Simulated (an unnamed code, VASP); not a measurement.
# TlH5 in VASP and in the unnamed code

```
CELL_PARAMETERS angstrom
3.17396 0.00000 0.00000
-1.58698 2.74873 0.00000
0.00000 0.00000 6.67412
ATOMIC_POSITIONS crystal
Tl 0.00000 0.00000 0.44058
H 0.50000 0.00000 0.18127
H 0.00000 0.50000 0.18127
H 0.50000 0.50000 0.18127
H 0.00000 0.00000 0.70448
H 0.00000 0.00000 0.10536
```

Alike in both runs: task relaxation of cell and atoms; functional PBE; k mesh 6 × 6 × 4; occupations gaussian, width 0.1 eV; no spin polarisation.

|  | VASP | unnamed code |
| --- | --- | --- |
| version | VASP 6.6.1 | unnamed code |
| potentials or method | VASP PAW PBE potentials, release 64 (Tl_d, H) | scalar-relativistic, plane waves, PAW |
| plane-wave cutoff (eV) | 600 | 420 |
| valence electrons in the cell | 18 | 18 |

```csv
,VASP,unnamed code,unnamed code less VASP
"gap on the k mesh at the Fermi level, each at its own relaxed structure (eV)",none,none,-
relaxed volume (Å³/atom),8.93,8.90,-0.029
relaxed length of the cell vector where the two differ most in proportion (Å),3.016,3.013,-0.0033
```

A gap of «none» marks a metal or a gap that the smearing closes.

The k mesh is coarse, so the values compare programs but aren't converged. Neither program's run includes spin-orbit coupling.

Time and hardware:

- unnamed code: 15 s of wall time on 1 thread of an Intel Xeon Platinum 8375C (Ice Lake), started by `dft run input.yaml --threads 1 --pin off --max-ram 2560MiB --backend cpu --events-out ev --progress --plain --runs-dir out`.

Each time is that of a single run on a shared host, so it is rough. The unnamed code's time covers its whole relaxation, of 9 steps. The unnamed code was a development build.
